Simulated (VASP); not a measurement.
A run of VASP 6.6.1:

INCAR

```
SYSTEM = WS2
PREC     = Accurate       ! precision mode
ENCUT    = 520            ! plane-wave cutoff, eV
EDIFF    = 1E-6           ! SCF threshold, eV
ISMEAR   = 0              ! smearing method
SIGMA    = 0.02           ! smearing width, eV
LREAL    = .FALSE.        ! projectors in reciprocal space
LASPH    = .TRUE.         ! aspherical terms in the spheres
NELM     = 80             ! most SCF steps
ALGO     = Normal         ! electronic algorithm
ISIF     = 2              ! what is computed and relaxed
LWAVE    = .FALSE.        ! write WAVECAR
LCHARG   = .FALSE.        ! write CHGCAR
GGA      = PS             ! functional
NBANDS   = 20             ! bands
```

The input KPOINTS:

```
Automatic mesh
0
G
  12 12 12
  0 0 0
```

The input POSCAR:

```
WS2
1.0
    1.5738034015      0.9086358175      6.3704647731
   -1.5738034015      0.9086358175      6.3704647731
    0.0000000000     -1.8172716350      6.3704647731
W S
1 2
Direct
   -0.0006715136     -0.0006715136     -0.0006715136
    0.7479630310      0.7479630310      0.7479630310
    0.5840084826      0.5840084826      0.5840084826
```

Potentials or basis: VASP PAW PBE potentials, release 64 (W_sv, S).

Launch:

```console
$ cat potpaw_PBE.64/W_sv/POTCAR potpaw_PBE.64/S/POTCAR > POTCAR
$ mpirun -np 1 vasp_std > vasp.out
```

Hardware: 1 thread of Intel(R) Xeon(R) Platinum 8259CL CPU @ 2.50GHz (Skylake/Cascade Lake), on a shared host.

Question: Estimate the wall time of this run.

Answer: Wall time 13 min on 1 thread of Intel(R) Xeon(R) Platinum 8259CL CPU @ 2.50GHz (Skylake/Cascade Lake) (shared host), peak memory 0.46 GiB. Counts: scf iterations 14, k points 189.
